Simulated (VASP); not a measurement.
Wanted: the native input for a VASP 6.6.1 run.

| Quantity | Value |
| --- | --- |
| Task | single point |
| Functional | PBE |
| Potentials or basis | VASP PAW PBE potentials, release 64 (Al, O) |
| Cutoff | 600 eV |
| k mesh | 4 × 4 × 3 |
| Occupations | gaussian, width 0.2 eV |
| Spin | no spin polarisation |
| Dipole correction | no |
| Further INCAR settings | ALGO = Normal; EDIFF = 1e-06; NBANDS = 21 |

The structure of Al6O lies in POSCAR:

```
Al6O
1.0
    5.1205445092      0.0000000000      0.0000000000
   -2.5602722546      4.4345216262      0.0000000000
    0.0000000000      0.0000000000      4.6344304866
Al O
6 1
Direct
    0.3458036171      0.0000000000      0.2639258576
    0.0000000000      0.3458036171      0.2639258576
    0.6541963829      0.6541963829      0.2639258576
    0.0000000000      0.6541963829      0.7360741424
    0.6541963829      0.0000000000      0.7360741424
    0.3458036171      0.3458036171      0.7360741424
    0.0000000000      0.0000000000      0.0000000000
```

The cell was generated, and may not be a known phase.

The input as run:

INCAR

```
  PREC = Accurate
  ENCUT = 600
  EDIFF = 1E-6
  ISMEAR = 0
  SIGMA = 0.2
  LREAL = False
  LASPH = True
  NELM = 120
  ALGO = Normal
  ISIF = 2
  LWAVE = False
  LCHARG = True
  GGA = PE
  LELF = True
  LVHAR = True
  NBANDS = 21
  GGA_COMPAT = False
```

KPOINTS

```
Automatic mesh
0
Gamma
  4 4 3
```

Potentials or basis: VASP PAW PBE potentials, release 64 (Al, O).

Launch:

```sh
$ cat potpaw_PBE.64/Al/POTCAR potpaw_PBE.64/O/POTCAR > POTCAR
$ mpirun -np 1 vasp_std > vasp.out
```

Results of the run:

The pressure is -0.7 GPa, the largest force is 0.101 eV/Å and the band gap on the k mesh is zero (bands 12 and 13 overlap by 0.76 eV).

Caveat: the k points lie up to 0.45 Å⁻¹ apart, too coarse for converged energies and pressures of a metal.

Run time: 35 s on 1 thread of Intel Xeon 8481C, on a shared host, peak memory 0.24 GiB.
